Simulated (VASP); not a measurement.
Input of a VASP 6.6.1 run:

File INCAR:

```
SYSTEM = PbS
PREC     = Accurate       ! precision mode
ENCUT    = 500            ! plane-wave cutoff, eV
EDIFF    = 1E-6           ! SCF threshold, eV
ISMEAR   = 0              ! smearing method
SIGMA    = 0.01           ! smearing width, eV
LREAL    = .False.        ! projectors in reciprocal space
LASPH    = .True.         ! aspherical terms in the spheres
NELM     = 120            ! most SCF steps
ALGO     = Normal         ! electronic algorithm
ISIF     = 2              ! what is computed and relaxed
LWAVE    = .False.        ! write WAVECAR
LCHARG   = .False.        ! write CHGCAR
GGA      = PE             ! functional
NBANDS   = 17             ! bands
GGA_COMPAT= .False.
```

KPOINTS

```
Automatic mesh
0
Gamma
  10 10 10
  0 0 0
```

The input POSCAR:

```
PbS
1.0
    0.0000000000      3.0244075316      3.0244075316
    3.0244075316      0.0000000000      3.0244075316
    3.0244075316      3.0244075316      0.0000000000
Pb S
1 1
Direct
    0.0000000000      0.0000000000      0.0000000000
    0.5000000000      0.5000000000      0.5000000000
```

Potentials or basis: VASP PAW PBE potentials, release 64 (Pb_d, S).

Launch:

```sh
$ cat potpaw_PBE.64/Pb_d/POTCAR potpaw_PBE.64/S/POTCAR > POTCAR
$ mpirun -np 1 vasp_std > vasp.out
```

Problem. What does it give for the band gap on the k mesh?

Solution. 0.56 eV.

Problem. Predict the pressure.

Solution. -1.1 GPa.

Caveat: spin-orbit coupling is left out, which moves the levels of the heavy elements. A k mesh can miss the band edges.

The PBE single point behind this (2 atoms in its input) took 41 s of wall time on one MPI rank of Intel Xeon (Emerald Rapids). The host was shared with other jobs.
